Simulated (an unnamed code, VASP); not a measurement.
MoSe: VASP beside the unnamed code

```
CELL_PARAMETERS angstrom
0.00000 2.89288 2.89288
2.89288 0.00000 2.89288
2.89288 2.89288 0.00000
ATOMIC_POSITIONS crystal
Mo 0.00000 0.00000 0.00000
Se 0.50000 0.50000 0.50000
```

Alike in both runs: task single point; functional PBE-based screened hybrid with a share of 0.2 of exact exchange and HFSCREEN = 0.2; k mesh 4 × 4 × 4; occupations fermi-dirac, width 0.05 eV; no spin polarisation.

|  | VASP | unnamed code |
| --- | --- | --- |
| version | VASP 6.6.1 | unnamed code |
| potentials or method | VASP PAW PBE potentials, release 64 (Mo_sv, Se) | unnamed-code PAW |
| plane-wave cutoff (eV) | 520 | 420 |
| valence electrons in the cell | 20 | 30 |

```tsv
	VASP	unnamed code	unnamed code less VASP
gap on the k mesh at the Fermi level (eV)	none	none	-
pressure (GPa)	-23.5	-23.5	-0.01
```

VASP's potentials were made for PBE, not for PBE-based screened hybrid. A gap of «none» marks a metal or a gap that the smearing closes. With one functional, cell and mesh, what is left measures potentials, basis and numerics. VASP's potentials hold 20 valence electrons a cell and the unnamed code's 30, so a difference there can come from the potentials and not from the codes.

The k mesh is coarse, so the values compare programs but aren't converged.

Run times:

|  | VASP | unnamed code |
| --- | --- | --- |
| wall time | not given | 11 s |
| run on | 1 core | 2 threads |
| processor | Intel Xeon 6975P-C (Granite Rapids) | AMD EPYC 7R13 (Zen 3) |
| GPUs | none | 1 NVIDIA H100 GPU |
| launch command | `mpirun -np 1 vasp_std > vasp.out` | not recorded |

Each run was timed once on a shared host, so it is rough. A time includes anything else that the run computed. The unnamed code was a development build.
